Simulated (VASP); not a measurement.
A run of VASP 6.6.1 is set up as follows.

File INCAR:

```
SYSTEM = Re
PREC     = Accurate       ! precision mode
ENCUT    = 600            ! plane-wave cutoff, eV
EDIFF    = 1E-6           ! SCF threshold, eV
ISMEAR   = -1             ! smearing method
SIGMA    = 0.1            ! smearing width, eV
LREAL    = .False.        ! projectors in reciprocal space
LASPH    = .True.         ! aspherical terms in the spheres
NELM     = 80             ! most SCF steps
ALGO     = Normal         ! electronic algorithm
ISIF     = 3              ! what is computed and relaxed
LWAVE    = .False.        ! write WAVECAR
LCHARG   = .False.        ! write CHGCAR
GGA      = RP             ! functional
IBRION   = 2              ! ionic algorithm
NSW      = 80             ! ionic steps
EDIFFG   = -0.01          ! ionic threshold
```

KPOINTS

```
Automatic mesh
0
Gamma
  5 5 5
  0 0 0
```

File POSCAR:

```
Re
1.0
    4.9008704344      0.0000000000      0.0000000000
    0.0000000000      4.9008704344      0.0000000000
    0.0000000000      0.0000000000      4.9008704344
Re
8
Direct
    0.0000000000      0.0000000000      0.0000000000
    0.5000000000      0.5000000000      0.5000000000
    0.2500000000      0.0000000000      0.5000000000
    0.7500000000      0.0000000000      0.5000000000
    0.5000000000      0.2500000000      0.0000000000
    0.5000000000      0.7500000000      0.0000000000
    0.0000000000      0.5000000000      0.2500000000
    0.0000000000      0.5000000000      0.7500000000
```

Potentials or basis: VASP PAW PBE potentials, release 64 (Re).

Launch:

```bash
$ cat potpaw_PBE.64/Re/POTCAR > POTCAR
$ mpirun -np 1 vasp_std > vasp.out
```

Q: Predict the band gap on the k mesh.

A: Zero (bands 28 and 29 overlap by 0.48 eV).

Q: What does it give for the space group after relaxing (to 0.1 Å)?

A: Pm-3n (No. 223).

Q: Estimate the relaxed volume.

A: 15.32 Å³/atom.

Q: Estimate the relaxed cell.

A: a = 4.967 Å, b = 4.967 Å, c = 4.967 Å, α = 90.00°, β = 90.00°, γ = 90.00°.

Final structure:
```xyz
8
Lattice="4.9669 0.0000 0.0000 0.0000 4.9669 0.0000 0.0000 0.0000 4.9669" Properties=species:S:1:pos:R:3 pbc="T T T"
Re    0.0000    0.0000    0.0000
Re    2.4834    2.4834    2.4834
Re    1.2417    0.0000    2.4834
Re    3.7251    0.0000    2.4834
Re    2.4834    1.2417    0.0000
Re    2.4834    3.7251    0.0000
Re    0.0000    2.4834    1.2417
Re    0.0000    2.4834    3.7251
```

Caveat: the PAW data sets were made with another functional, which shifts forces and pressure a little; spin-orbit coupling is left out, which moves the levels of the heavy elements.

Timing: the RPBE cell relaxation behind this (8 atoms in its input) took 1.8 min of wall time on one MPI rank of Intel Xeon 6975P-C (Granite Rapids). The host was shared, so the time is rough.
